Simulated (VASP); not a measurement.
# HfSn2S6 (P-3m1) in VASP: relaxation of cell and atoms with PBE

Aim: the relaxation of cell and atoms of HfSn2S6 with PBE.

Everything below comes from runs of VASP 6.6.1. Logs are shortened: lines on timing, memory, paths and dates and some standing lists are left out, and cuts for length are marked.

**1. The cell of the first run**

It takes space group P-3m1 (No. 164, trigonal). The conventional cell has a = 3.684 Å, b = 3.684 Å, c = 20.417 Å, α = 90.00°, β = 90.00°, γ = 120.00°. Within 3.4 Å of Hf (site symmetry -3m) lie 6 S at 2.56 Å. Sn (site symmetry 3m) has 6 S at 2.59 Å within 3.4 Å. S (site symmetry 3m) has 3 Sn at 2.59 Å within 3.4 Å. Within 3.4 Å of S (site symmetry 3m) lie 3 Hf at 2.56 Å. S (site symmetry 3m) has 3 Sn at 2.59 Å within 3.4 Å.

**2. Relaxation of cell and atoms, PBE**

Contents of INCAR:

```
PREC     = Accurate       # precision mode
ENCUT    = 600            # plane-wave cutoff, eV
EDIFF    = 1E-6           # SCF threshold, eV
ISMEAR   = 0              # smearing method
SIGMA    = 0.02           # smearing width, eV
LREAL    = F              # projectors in reciprocal space
LASPH    = T              # aspherical terms in the spheres
NELM     = 80             # most SCF steps
ALGO     = Normal         # electronic algorithm
ISIF     = 3              # what is computed and relaxed
LWAVE    = F              # write WAVECAR
LCHARG   = F              # write CHGCAR
GGA      = PE             # functional
IBRION   = 2              # ionic algorithm
NSW      = 100            # ionic steps
EDIFFG   = -0.01          # ionic threshold
KPAR     = 4
```

Contents of KPOINTS:

```
regular mesh
0
Gamma
  12 12 2
```

Contents of POSCAR:

```
HfSn2S6
1.0
    3.6843342416      0.0000000000      0.0000000000
   -1.8421671208      3.1907270493      0.0000000000
    0.0000000000      0.0000000000     20.4166457174
Hf Sn S
1 2 6
Direct
    0.0000000000      0.0000000000      0.0000000000
    0.0000000000      0.0000000000      0.6681737232
    0.0000000000      0.0000000000      0.3318262768
    0.3333333333      0.6666666667      0.7409116362
    0.3333333333      0.6666666667      0.0701018375
    0.3333333333      0.6666666667      0.4045605087
    0.6666666667      0.3333333333      0.9298981625
    0.6666666667      0.3333333333      0.2590883638
    0.6666666667      0.3333333333      0.5954394913
```

Potentials or basis: VASP PAW PBE potentials, release 64 (Hf_pv, Sn_d, S).

On the command line:

```bash
> cat potpaw_PBE.64/Hf_pv/POTCAR potpaw_PBE.64/Sn_d/POTCAR potpaw_PBE.64/S/POTCAR > POTCAR
> mpirun -np 4 vasp_std > vasp.out
```

OUTCAR:

```text
PREC = Accurate
   ENCUT = 600
   EDIFF = 1E-6
   ISMEAR = 0
   LREAL = F
   LASPH = T
   NELM = 80
   ISIF = 3
   GGA = PE
   IBRION = 2
   NSW = 100
   EDIFFG = -0.01

 ion  position               nearest neighbor table
   1  0.000  0.000  0.000-   5 2.56   7 2.56   7 2.56   5 2.56   7 2.56   5 2.56
   2  0.000  0.000  0.668-   9 2.59   9 2.59   9 2.59   4 2.59   4 2.59   4 2.59
   3  0.000  0.000  0.332-   6 2.59   6 2.59   6 2.59   8 2.59   8 2.59   8 2.59
   4  0.333  0.667  0.741-   2 2.59   2 2.59   2 2.59
   5  0.333  0.667  0.070-   1 2.56   1 2.56   1 2.56
   6  0.333  0.667  0.405-   3 2.59   3 2.59   3 2.59
   7  0.667  0.333  0.930-   1 2.56   1 2.56   1 2.56
   8  0.667  0.333  0.259-   3 2.59   3 2.59   3 2.59
   9  0.667  0.333  0.595-   2 2.59   2 2.59   2 2.59

  LATTYP: Found a hexagonal cell.
 ALAT       =     3.6843342416
 C/A-ratio  =     5.5414748985

  Lattice vectors:

 A1 = (   3.6843342416,   0.0000000000,   0.0000000000)
 A2 = (  -1.8421671208,   3.1907270493,   0.0000000000)
 A3 = (   0.0000000000,   0.0000000000,  20.4166457174)

Analysis of symmetry for initial positions (statically):
=====================================================================
 Subroutine PRICEL returns:
 Original cell was already a primitive cell.

 Routine SETGRP: Setting up the symmetry group for a
 hexagonal supercell.

 Subroutine GETGRP returns: Found 12 space group operations
 (whereof 12 operations were pure point group operations)
 out of a pool of 24 trial point group operations.

The static configuration has the point symmetry D_3d.

Analysis of symmetry for dynamics (positions and initial velocities):
=====================================================================
 Subroutine PRICEL returns:
 Original cell was already a primitive cell.

 Routine SETGRP: Setting up the symmetry group for a
 hexagonal supercell.

 Subroutine GETGRP returns: Found 12 space group operations
 (whereof 12 operations were pure point group operations)
 out of a pool of 24 trial point group operations.

The dynamic configuration has the point symmetry D_3d.

 Subroutine INISYM returns: Found 12 space group operations
 (whereof 12 operations are pure point group operations),
 and found     1 'primitive' translations

----------------------------------------------------------------------------------------

[... 108 lines left out ...]
   EDIFFG = -.1E-01   stopping-criterion for IOM
   NSW    =    100    number of steps for IOM
   IBRION =      2    ionic relax: 0-MD 1-quasi-New 2-CG
   NFREE  =      1    steps in history (QN), initial steepest desc. (CG)
   ISIF   =      3    stress and relaxation
   ISYM   =      2    0-nonsym 1-usesym 2-fastsym
   POTIM  = 0.5000    time-step for ionic-motion
   TEBEG  =    0.0;   TEEND  =   0.0 temperature during run
   PSTRESS=    0.0 pullay stress
   NELECT =      74.0000    total number of electrons
   NUPDOWN=      -1.0000    fix difference up-down
   EMIN   =  10.00;   EMAX   =-10.00  energy-range for DOS
   EFERMI =   0.00;   METHOD = LEGACY
   ISMEAR =     0;   SIGMA  =   0.02  broadening in eV -4-tet -1-fermi 0-gaus
   EFERMI_NEDOS =   21; number of points for ismear=-14 and -15
   IALGO  =     38    algorithm
   IMIX   =      4    mixing-type and parameters
     AMIX     =   0.40;   BMIX     =  1.00
     AMIX_MAG =   1.60;   BMIX_MAG =  1.00
  volume/ion in A,a.u.               =      26.67       179.96
  Fermi-wavevector in a.u.,A,eV,Ry     =   1.105964  2.089969 16.642057  1.223157
  Thomas-Fermi vector in A             =   2.242459
   LORBIT       =      0    0 simple, 1 ext, 2 COOP (PROOUT), +10 PAW based schemes
   GGA     = PE    functional components
   LHFCALC =     F    Hartree Fock is set to
   AEXX    =    0.0000 exact exchange contribution
   IVDW    =     0    specifies the selected vdW correction
   LEPSILON=     F    determine dielectric tensor
   LRPA    =     F    only Hartree local field effects (RPA)
 conjugate gradient relaxation of ions
 non-spin polarized calculation
 Gauss-broadening in eV      SIGMA  =   0.02
  energy-cutoff  :      600.00
  volume of cell :      240.01
 maximum number of plane-waves:      8086
 NGX is ok and might be reduce to    30

--------------------------------------- Ionic step        1  -------------------------------------------

 number of electron      73.9999997 magnetization

 Free energy of the ion-electron system (eV)
  ---------------------------------------------------
  ext. energy  EPLUGINS =         0.00000000
  ---------------------------------------------------
  free energy    TOTEN  =       -49.36876738 eV

  energy without entropy =      -49.36876738  energy(sigma->0) =      -49.36876738

------------------------ aborting loop because EDIFF is reached ----------------------------------------

  FORCE on cell =-STRESS in cart. coord.  units (eV):
  Direction    XX          YY          ZZ          XY          YZ          ZX
  --------------------------------------------------------------------------------------
  -------------------------------------------------------------------------------------
  Total       -0.3047526     -0.3047526     -0.2209301      0.0000000      0.0000000      0.0000000
  in kB       -2.0343464     -2.0343464     -1.4747973      0.0000000      0.0000000      0.0000000
  external PRESSURE =      -1.8478301 kB  Pullay stress =       0.0000000 kB
[... 331 lines left out ...]
--------------------------------------- Ionic step        9  -------------------------------------------

 number of electron      73.9999996 magnetization

 Free energy of the ion-electron system (eV)
  ---------------------------------------------------
  ext. energy  EPLUGINS =         0.00000000
  ---------------------------------------------------
  free energy    TOTEN  =       -49.36924018 eV

  energy without entropy =      -49.36924018  energy(sigma->0) =      -49.36924018

 E-fermi :   2.7527     XC(G=0):  -8.6323

 val. band max:        2.6092517556   @ k =   0.0000   0.0000   0.0000
 cond. band min:       3.8330560714   @ k =   0.5000   0.0000   0.5000
 fundamental gap:      1.2238043158
 Fermi energy:         2.7526761011

 k-point     1 :       0.0000    0.0000    0.0000
  band No.  band energies     occupation
      1     -28.0617      2.00000
      2     -27.9527      2.00000
      3     -27.9527      2.00000
      4     -18.4462      2.00000
      5     -18.4462      2.00000
      6     -18.4462      2.00000
[... 1117 lines left out ...]
     43       7.1859      0.00000
     44       7.3061      0.00000

 [... further k-points ...]
[... 5 lines left out ...]
  --------------------------------------------------------------------------------------
  -------------------------------------------------------------------------------------
  Total        0.0047877      0.0047877     -0.0025872     -0.0000000      0.0000000      0.0000000
  in kB        0.0320254      0.0320254     -0.0173058     -0.0000000      0.0000000      0.0000000
  external PRESSURE =       0.0155817 kB  Pullay stress =       0.0000000 kB
[... 24 lines left out ...]
  FREE ENERGIE OF THE ION-ELECTRON SYSTEM (eV)
  ---------------------------------------------------
  free  energy   TOTEN  =       -49.3692401800 eV

  energy  without entropy=      -49.3692401800  energy(sigma->0) =      -49.36924018

 reached required accuracy - stopping structural energy minimisation
```

OSZICAR:

```text
N       E                     dE             d eps       ncg     rms          rms(c)
DAV:   1     0.799090700485E+03    0.79909E+03   -0.36339E+04  3392   0.198E+03
DAV:   2     0.879761361907E+02   -0.71111E+03   -0.69456E+03  3592   0.513E+02
DAV:   3    -0.435805941427E+02   -0.13156E+03   -0.12728E+03  4060   0.187E+02
DAV:   4    -0.520373373125E+02   -0.84567E+01   -0.83818E+01  4056   0.500E+01
[... 68 lines left out ...]
DAV:   2    -0.493692524687E+02    0.75501E-05   -0.39857E-04  3968   0.114E-01    0.468E-02
DAV:   3    -0.493692459686E+02    0.65001E-05   -0.19539E-05  4340   0.273E-02    0.242E-02
DAV:   4    -0.493692418077E+02    0.41609E-05   -0.44598E-06  3444   0.125E-02    0.102E-02
DAV:   5    -0.493692404139E+02    0.13938E-05   -0.16557E-06  2248   0.924E-03    0.266E-03
DAV:   6    -0.493692401800E+02    0.23393E-06   -0.84243E-07  1904   0.686E-03
   9 F= -.49369240E+02 E0= -.49369240E+02  d E =-.286267E-04
```

Run time: 17 min. Hardware: 4 MPI ranks of Oxide Virtual Turin-like, shared host; peak memory 0.71 GiB.

Results:

```
Free energy                           : -49.3692 eV
Relaxed volume                        : 26.61 Å³/atom
Relaxed cell                          : a = 3.681 Å, b = 3.681 Å, c = 20.414 Å, α = 90.00°, β = 90.00°, γ = 120.00°
Space group after relaxing (to 0.1 Å) : P-3m1 (No. 164)
Energy gained by relaxing             : 0.1 meV/atom
Ionic steps                           : 9
Pressure after relaxing               : 0.0 GPa
Largest force after relaxing          : 0.008 eV/Å
Band gap on the k mesh                : 1.22 eV (least direct gap 1.76 eV)
```

Forces on the atoms (eV/Å):
```
Hf   0.000  0.000  0.000
Sn   0.000  0.000  0.000
Sn   0.000  0.000  0.000
S    0.000  0.000 -0.007
S    0.000  0.000 -0.005
S    0.000  0.000 -0.008
S    0.000  0.000  0.005
S    0.000  0.000  0.007
S    0.000  0.000  0.008
```

The path:
```
step  energy change (eV)  largest force (eV/Å)  pressure (GPa)  volume (Å³)
   1              0.0000                0.0640           -0.18       240.01
   2             -0.0001                0.0327            0.19       238.95
   3             -0.0004                0.0187            0.02       239.45
   4             -0.0004                0.0196            0.03       239.46
   5             -0.0003                0.0417           -0.08       239.74
   6             -0.0004                0.0212            0.00       239.48
   7             -0.0004                0.0202            0.00       239.47
   8             -0.0005                0.0143            0.01       239.49
   9             -0.0005                0.0076            0.00       239.52
```

Final structure:
```
Hf Sn S
1.0
     3.68083    0.00000    0.00000
    -1.84042    3.18769    0.00000
     0.00000    0.00000   20.41379
Hf Sn S
1 2 6
Direct
  0.00000 0.00000 0.00000
  0.00000 0.00000 0.66817
  0.00000 0.00000 0.33183
  0.33333 0.66667 0.74094
  0.33333 0.66667 0.06994
  0.33333 0.66667 0.40459
  0.66667 0.33333 0.93006
  0.66667 0.33333 0.25906
  0.66667 0.33333 0.59540
```

Caveat: spin-orbit coupling is left out, which moves the levels of the heavy elements; this functional lacks dispersion, which binds layers or chains, so the pressure and a relaxed spacing across them are unreliable. A k mesh can miss the band edges.
